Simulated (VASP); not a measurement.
AlP, a slab with vacuum:

```
Al P
1.0
     3.91773    0.00000    0.00000
    -1.95887    3.39286    0.00000
     0.00000    0.00000   24.60000
Al P
1 1
Direct
  0.33333 0.66667 0.33330
  0.66667 0.33333 0.33337
```

Base run:

```yaml
Program: VASP 6.6.1
Functional: PBE
Potentials_or_basis: VASP PAW PBE potentials, release 64 (Al, P)
Cutoff: 400 eV
k_mesh: 6 × 6 × 1
Occupations: gaussian, width 0.01 eV
Spin: no spin polarisation
```

Its results: band gap on the k mesh 2.37 eV (least direct gap 2.67 eV).

Problem. The run is repeated on the same cell with these changes: functional from PBE to PBEsol. What comes out?

Solution. Band gap on the k mesh 2.30 eV (least direct gap 2.62 eV).

A k mesh can miss the band edges.

Timing: of two timed runs behind this (inputs of 2 atoms), the shorter needed 62 s of wall time and the longer 86 s, on one MPI rank of Intel Xeon 8259CL. The hosts were shared with other jobs, which can slow a run.
